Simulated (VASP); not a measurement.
# HfN (P6/mmm) in VASP: a series of runs

HfN is run at these levels: PBEsol-based screened hybrid with 25 % exact exchange, PBEsol-based global hybrid with 25 % exact exchange, PBE; tasks: relaxation of cell and atoms, single point.

Everything below comes from runs of VASP 6.6.1. Logs are shortened: lines on timing, memory, paths and dates and some standing lists are left out, and cuts for length are marked.

## (1) The cell of the first run

Symmetry: P6/mmm, No. 191, hexagonal system. Conventional cell: a = 3.433 Å, b = 3.433 Å, c = 3.970 Å, α = 90.00°, β = 90.00°, γ = 120.00°. Within 2.6 Å of Hf (site symmetry 6/mmm) lie 2 N at 1.98 Å. Within 2.6 Å of N (site symmetry 6/mmm) lie 2 Hf at 1.98 Å.

## (2) Relaxation of cell and atoms, PBEsol-based screened hybrid with 25 % exact exchange

The input, POSCAR:

```
HfN
1.0
    3.4332100000      0.0000000000      0.0000000000
   -1.7166000000      2.9732400000      0.0000000000
    0.0000000000      0.0000000000      3.9698200000
Hf N
1 1
Direct
    0.0000000000      0.0000000000      0.5000000000
    0.0000000000      0.0000000000      0.0000000000
```

The input, INCAR.step1:

```
ALGO     = Normal         # electronic algorithm
EDIFF    = 1E-5           # SCF threshold, eV
ENCUT    = 600            # plane-wave cutoff, eV
GGA      = PE             # functional
ISMEAR   = -1             # smearing method
LASPH    = True           # aspherical terms in the spheres
LCHARG   = False          # write CHGCAR
LREAL    = False          # projectors in reciprocal space
LWAVE    = True           # write WAVECAR
NBANDS   = 14             # bands
NELM     = 80             # most SCF steps
PREC     = Accurate       # precision mode
SIGMA    = 0.05           # smearing width, eV
```

The input, INCAR.step2:

```
AEXX     = 0.25           # exact-exchange fraction
ALGO     = Normal         # electronic algorithm
EDIFF    = 1E-6           # SCF threshold, eV
EDIFFG   = -0.01          # ionic threshold
ENCUT    = 600            # plane-wave cutoff, eV
GGA      = PS             # functional
HFSCREEN = 0.207          # screening, 1/A
IBRION   = 2              # ionic algorithm
ISIF     = 3              # what is computed and relaxed
ISMEAR   = -1             # smearing method
ISTART   = 1            
LASPH    = True           # aspherical terms in the spheres
LCHARG   = False          # write CHGCAR
LHFCALC  = True           # exact exchange
LREAL    = False          # projectors in reciprocal space
LWAVE    = False          # write WAVECAR
NELM     = 80             # most SCF steps
NSW      = 60             # ionic steps
PREC     = Accurate       # precision mode
PRECFOCK = Normal       
SIGMA    = 0.05           # smearing width, eV
```

The input, KPOINTS:

```
k-points
0
Gamma
  5 5 4
```

Potentials or basis: VASP PAW PBE potentials, release 64 (Hf_pv, N).

Run with:

```bash
$ cat potpaw_PBE.64/Hf_pv/POTCAR potpaw_PBE.64/N/POTCAR > POTCAR
$ cp INCAR.step1 INCAR
$ mpirun -np 1 vasp_std > vasp.out
$ cp INCAR.step2 INCAR
$ mpirun -np 1 vasp_std > vasp.out
```

OUTCAR:

```text
AEXX = 0.25
   EDIFF = 1E-6
   EDIFFG = -0.01
   ENCUT = 600
   GGA = PS
   HFSCREEN = 0.207
   IBRION = 2
   ISIF = 3
   ISMEAR = -1
   ISTART = 1
   LASPH = True
   LHFCALC = True
   LREAL = False
   NELM = 80
   NSW = 60
   PREC = Accurate
   PRECFOCK = Normal

 ion  position               nearest neighbor table
   1  0.000  0.000  0.500-   2 1.98   2 1.98
   2  0.000  0.000  0.000-   1 1.98   1 1.98

  LATTYP: Found a hexagonal cell.
 ALAT       =     3.4332100000
 C/A-ratio  =     1.1562997894

  Lattice vectors:

 A1 = (   3.4332100000,   0.0000000000,   0.0000000000)
 A2 = (  -1.7166000000,   2.9732400000,   0.0000000000)
 A3 = (   0.0000000000,   0.0000000000,   3.9698200000)

Analysis of symmetry for initial positions (statically):
=====================================================================
 Subroutine PRICEL returns:
 Original cell was already a primitive cell.

 Routine SETGRP: Setting up the symmetry group for a
 hexagonal supercell.

 Subroutine GETGRP returns: Found 24 space group operations
 (whereof 24 operations were pure point group operations)
 out of a pool of 24 trial point group operations.

The static configuration has the point symmetry D_6h.

Analysis of symmetry for dynamics (positions and initial velocities):
=====================================================================
 Subroutine PRICEL returns:
 Original cell was already a primitive cell.

 Routine SETGRP: Setting up the symmetry group for a
 hexagonal supercell.

 Subroutine GETGRP returns: Found 24 space group operations
 (whereof 24 operations were pure point group operations)
 out of a pool of 24 trial point group operations.

The dynamic configuration has the point symmetry D_6h.

 Subroutine INISYM returns: Found 24 space group operations
 (whereof 24 operations are pure point group operations),
 and found     1 'primitive' translations

----------------------------------------------------------------------------------------

                                     Primitive cell

  volume of cell :      40.5230

  direct lattice vectors                    reciprocal lattice vectors
     3.433210000  0.000000000  0.000000000     0.291272599  0.168166224  0.000000000
    -1.716600000  2.973240000  0.000000000     0.000000000  0.336333428  0.000000000
     0.000000000  0.000000000  3.969820000     0.000000000  0.000000000  0.251900590

  length of vectors
     3.433210000  3.433201372  3.969820000     0.336332582  0.336333428  0.251900590

  position of ions in fractional coordinates (direct lattice)
     0.000000000  0.000000000  0.500000000
     0.000000000  0.000000000  0.000000000

  ion indices of the primitive-cell ions
   primitive index   ion index
                 1           1
                 2           2

----------------------------------------------------------------------------------------

 KPOINTS: k-points

Automatic generation of k-mesh.
 Grid dimensions read from file:
 generate k-points for:    5    5    4

 Generating k-lattice:

  Cartesian coordinates                     Fractional coordinates (reciprocal lattice)
     0.058254520  0.033633245  0.000000000     0.200000000 -0.000000000  0.000000000
     0.000000000  0.067266686  0.000000000     0.000000000  0.200000000  0.000000000
     0.000000000  0.000000000  0.062975147     0.000000000  0.000000000  0.250000000

  Length of vectors
     0.067266516  0.067266686  0.062975147

  Shift w.r.t. Gamma in fractional coordinates (k-lattice)
     0.000000000  0.000000000  0.000000000

 Subroutine IBZKPT returns following result:
 ===========================================

 Found     15 irreducible k-points:

 Following reciprocal coordinates:
            Coordinates               Weight
  0.000000  0.000000  0.000000      1.000000
  0.200000  0.000000  0.000000      6.000000
  0.400000  0.000000  0.000000      6.000000
  0.200000  0.200000  0.000000      6.000000
  0.400000  0.200000  0.000000      6.000000
  0.000000  0.000000  0.250000      2.000000
  0.200000  0.000000  0.250000     12.000000
  0.400000  0.000000  0.250000     12.000000
  0.200000  0.200000  0.250000     12.000000
  0.400000  0.200000  0.250000     12.000000
  0.000000  0.000000  0.500000      1.000000
  0.200000  0.000000  0.500000      6.000000
  0.400000  0.000000  0.500000      6.000000
  0.200000  0.200000  0.500000      6.000000
  0.400000  0.200000  0.500000      6.000000
   k-points           NKPTS =     15   k-points in BZ     NKDIM =    100   number of bands    NBANDS=     11
   number of dos      NEDOS =    301   number of ions     NIONS =      2
   total plane-waves  NPLWV =  25088
   dimension x,y,z NGX =    28 NGY =   28 NGZ =   32
   dimension x,y,z NGXF=    56 NGYF=   56 NGZF=   64
   ions per type =               1   1
   NGX,Y,Z   is equivalent  to a cutoff of  13.56, 13.56, 13.40 a.u.
   NGXF,Y,Z  is equivalent  to a cutoff of  27.12, 27.12, 26.80 a.u.
 SYSTEM =  unknown system
   PREC   = accura    normal or accurate (medium, high low for compatibility)
   ISTART =      1    job   : 0-new  1-cont  2-samecut
   ICHARG =      0    charge: 1-file 2-atom 10-const
   ISPIN  =      1    spin polarized calculation?
   LNONCOLLINEAR =      F non collinear calculations
   LSORBIT =      F    spin-orbit coupling
   LASPH  =      T    aspherical Exc in radial PAW
   ENCUT  =  600.0 eV  44.10 Ry    6.64 a.u.   6.86  6.86  7.93*2*pi/ulx,y,z
   NELM   =     80;   NELMIN=  2; NELMDL=  0     # of ELM steps
   EDIFF  = 0.1E-05   stopping-criterion for ELM
   LREAL  =      F    real-space projection
   EDIFFG = -.1E-01   stopping-criterion for IOM
   NSW    =     60    number of steps for IOM
   IBRION =      2    ionic relax: 0-MD 1-quasi-New 2-CG
   NFREE  =      1    steps in history (QN), initial steepest desc. (CG)
   ISIF   =      3    stress and relaxation
   ISYM   =      3    0-nonsym 1-usesym 2-fastsym
   POTIM  = 0.5000    time-step for ionic-motion
   TEBEG  =    0.0;   TEEND  =   0.0 temperature during run
   PSTRESS=    0.0 pullay stress
   NELECT =      15.0000    total number of electrons
   NUPDOWN=      -1.0000    fix difference up-down
   EMIN   =  10.00;   EMAX   =-10.00  energy-range for DOS
   EFERMI =   0.00;   METHOD = LEGACY
   ISMEAR =    -1;   SIGMA  =   0.05  broadening in eV -4-tet -1-fermi 0-gaus
   EFERMI_NEDOS =   21; number of points for ismear=-14 and -15
   IALGO  =     38    algorithm
   IMIX   =      1    mixing-type and parameters
     AMIX     =   0.40;   BMIX     =  1.00
     AMIX_MAG =   1.60;   BMIX_MAG =  1.00
  volume/ion in A,a.u.               =      20.26       136.73
  Fermi-wavevector in a.u.,A,eV,Ry     =   1.175452  2.221282 18.798996  1.381687
  Thomas-Fermi vector in A             =   2.311832
   LORBIT       =      0    0 simple, 1 ext, 2 COOP (PROOUT), +10 PAW based schemes
   GGA     = PS    functional components
   LHFCALC =     T    Hartree Fock is set to
   PRECFOCK=normal    Normal, Fast or Accurate (Low or Medium for compatibility)
   ENCUT4O =  -1.0   cutoff for four orbital integrals eV
   NKREDX  =     1    reduce k-point grid by
   NKREDY  =     1    reduce k-point grid by
   NKREDZ  =     1    reduce k-point grid by
   AEXX    =    0.2500 exact exchange contribution
   HFSCREEN=    0.2070 screening length (either q_TF or 0.3 A-1)
   HFSCREENC=   0.2070 screening length for correlation (either q_TF or 0.3 A-1)
   ENCUTFOCK=  -1.0 apply spherical cutoff to Coloumb kernel
   IVDW    =     0    specifies the selected vdW correction
   LEPSILON=     F    determine dielectric tensor
   LRPA    =     F    only Hartree local field effects (RPA)
 conjugate gradient relaxation of ions
 non-spin polarized calculation
  energy-cutoff  :      600.00
  volume of cell :       40.52
 maximum number of plane-waves:      1368
 NGX is ok and might be reduce to    28

--------------------------------------- Ionic step        1  -------------------------------------------

 number of electron      15.0000002 magnetization

 Free energy of the ion-electron system (eV)
  ---------------------------------------------------
  ext. energy  EPLUGINS =         0.00000000
  ---------------------------------------------------
  free energy    TOTEN  =       -20.52741238 eV

  energy without entropy =      -20.51394989  energy(sigma->0) =      -20.52068113

------------------------ aborting loop because EDIFF is reached ----------------------------------------

  FORCE on cell =-STRESS in cart. coord.  units (eV):
  Direction    XX          YY          ZZ          XY          YZ          ZX
  --------------------------------------------------------------------------------------
  -------------------------------------------------------------------------------------
  Total        0.2023660      0.2023650     -3.2452839      0.0000003     -0.0000000      0.0000000
  in kB        8.0010495      8.0010115   -128.3104782      0.0000135     -0.0000000      0.0000000
  external PRESSURE =     -37.4361391 kB  Pullay stress =       0.0000000 kB
[... 89 lines left out ...]
  FREE ENERGIE OF THE ION-ELECTRON SYSTEM (eV)
  ---------------------------------------------------
  free  energy   TOTEN  =       -20.6058510805 eV

  energy  without entropy=      -20.5944423633  energy(sigma->0) =      -20.60014672

[... ionic steps 4 to 7 ...]

--------------------------------------- Ionic step        8  -------------------------------------------

 number of electron      15.0000001 magnetization

------------------------ aborting loop because EDIFF is reached ----------------------------------------

  FORCE on cell =-STRESS in cart. coord.  units (eV):
  Direction    XX          YY          ZZ          XY          YZ          ZX
  --------------------------------------------------------------------------------------
  -------------------------------------------------------------------------------------
  Total       -0.0234990     -0.0234989     -1.0885641     -0.0000000      0.0000000      0.0000000
  in kB       -0.9153120     -0.9153075    -42.4007830     -0.0000016      0.0000000      0.0000000
  external PRESSURE =     -14.7438008 kB  Pullay stress =       0.0000000 kB
[... 57 lines left out ...]
  energy  without entropy=      -20.6003017920  energy(sigma->0) =      -20.60643541

--------------------------------------- Ionic step       10  -------------------------------------------

 number of electron      15.0000001 magnetization

 Free energy of the ion-electron system (eV)
  ---------------------------------------------------
  ext. energy  EPLUGINS =         0.00000000
  ---------------------------------------------------
  free energy    TOTEN  =       -20.61256955 eV

  energy without entropy =      -20.60030506  energy(sigma->0) =      -20.60643730

 E-fermi :   1.7761     XC(G=0):  -8.1680

 val. band max:        1.2640993558   @ k =   0.0000   0.0000   0.0000
 cond. band min:       1.7994833896   @ k =   0.0000   0.0000   0.0000
 fundamental gap:      0.5353840338
 Fermi energy:         1.7761465313

 k-point     1 :       0.0000    0.0000    0.0000
  band No.  band energies     occupation
      1     -31.2199      2.00000
      2     -31.1110      2.00000
      3     -31.1109      2.00000
      4     -14.1154      2.00000
      5      -2.4453      2.00000
      6       1.2641      1.99993
      7       1.2641      1.99993
      8       1.7995      0.77078
      9       3.9841      0.00000
     10       3.9841      0.00000
     11       6.2285      0.00000
[... 223 lines left out ...]
  FREE ENERGIE OF THE ION-ELECTRON SYSTEM (eV)
  ---------------------------------------------------
  free  energy   TOTEN  =       -20.6125695493 eV

  energy  without entropy=      -20.6003050586  energy(sigma->0) =      -20.60643730

 reached required accuracy - stopping structural energy minimisation
```

It took 64 min on 1 thread of Intel Xeon 6975P-C (Granite Rapids), shared host; peak memory 0.28 GiB.

Results:

* Free energy: -20.6126 eV
* Relaxed volume: 20.27 Å³/atom
* Relaxed cell: a = 3.490 Å, b = 3.490 Å, c = 3.844 Å, α = 90.00°, β = 90.00°, γ = 120.00°
* Space group after relaxing (to 0.1 Å): P6/mmm (No. 191)
* Energy gained by relaxing: 42.6 meV/atom
* Ionic steps: 10
* Pressure after relaxing: 0.0 GPa
* Band gap on the k mesh: zero (an odd number of electrons rules out a gap without spin polarisation)

Stress tensor (GPa, compression positive):
```
 0.03  0.00  0.00
 0.00  0.03  0.00
 0.00  0.00 -0.07
```

Step by step:
| step | energy change (eV) | largest force (eV/Å) | pressure (GPa) | volume (Å³) |
| --- | --- | --- | --- | --- |
| 1 | 0.0000 | 0.0000 | -3.74 | 40.52 |
| 2 | 0.2221 | 0.0000 | 19.40 | 37.72 |
| 3 | -0.0784 | 0.0000 | 0.33 | 39.46 |
| 4 | -0.0794 | 0.0000 | 0.91 | 39.38 |
| 5 | -0.0795 | 0.0000 | 1.13 | 39.35 |
| 6 | -0.0839 | 0.0000 | 0.86 | 39.99 |
| 7 | -0.0844 | 0.0000 | 0.76 | 40.31 |
| 8 | -0.0816 | 0.0000 | -1.47 | 41.13 |
| 9 | -0.0852 | 0.0000 | -0.03 | 40.56 |
| 10 | -0.0852 | 0.0000 | 0.00 | 40.55 |

Final structure:
```cif
data_structure
_symmetry_space_group_name_H-M 'P 1'
_symmetry_Int_Tables_number 1
_cell_length_a 3.4900
_cell_length_b 3.4900
_cell_length_c 3.8439
_cell_angle_alpha 90.000
_cell_angle_beta 90.000
_cell_angle_gamma 120.000
_cell_volume 40.55
loop_
_atom_site_label
_atom_site_type_symbol
_atom_site_fract_x
_atom_site_fract_y
_atom_site_fract_z
_atom_site_occupancy
Hf1 Hf 0.00000 0.00000 0.50000 1
N1 N 0.00000 0.00000 0.00000 1
```

Caveat: the k points lie up to 0.42 Å⁻¹ apart in the final cell, too coarse for converged energies and pressures of a metal; the PAW data sets were made with another functional, which shifts forces and pressure a little; spin-orbit coupling is left out, which moves the levels of the heavy elements; an odd number of electrons without spin polarisation forces a metal; a magnetic or distorted state may lie lower.

(Continued in part 2 of 2.)

The gap in the log of VASP goes by the Fermi energy; the results here count the filled bands.